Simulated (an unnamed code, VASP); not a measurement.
One calculation of NaAl, two programs

```
Na Al
1.0
     3.51802    0.00000    0.00000
     0.00000    3.51802    0.00000
     0.00000    0.00000    3.51802
Na Al
1 1
Direct
  0.00000 0.00000 0.00000
  0.50000 0.50000 0.50000
```

Alike in both runs: functional LDA; k mesh 11 × 11 × 11; occupations fermi-dirac, width 0.05 eV; no spin polarisation.

The unnamed code relaxed the structure, and its values are those at the end. VASP's run is a single point on that final structure, the one shown.

|  | VASP | unnamed code |
| --- | --- | --- |
| version | VASP 6.6.1 | unnamed code |
| potentials or method | VASP PAW LDA potentials, release 64 (Na_pv, Al) | PAW with the unnamed code's default frozen-core files, scalar-relativistic |
| plane-wave cutoff (eV) | 500 | 420 |
| valence electrons in the cell | 10 | 12 |

|  | VASP | unnamed code | unnamed code less VASP |
| --- | --- | --- | --- |
| pressure (GPa) | 0.0 | 0.0 | 0.00 |

LDA's correlation is that of Perdew and Zunger in VASP and of Perdew and Wang (1992) in the unnamed code. VASP's potentials hold 10 valence electrons a cell and the unnamed code's 12, so a difference there can come from the potentials and not from the codes.

How long it took:

|  | unnamed code | VASP |
| --- | --- | --- |
| wall time | 5.6 s | not given |
| run on | 1 thread | 1 core |
| processor | Intel Xeon Platinum 8488C (Sapphire Rapids) | Intel Xeon 8259CL |
| launch command | `dft run input.yaml --threads 1 --pin off --max-ram 2048MiB --backend cpu --events-out ev --progress --plain --runs-dir out` | `mpirun -np 1 vasp_std > vasp.out` |

Each run was timed once on a host shared with other jobs, which can slow it. The unnamed code's time covers its whole relaxation, of 6 steps. The unnamed code was a development build.
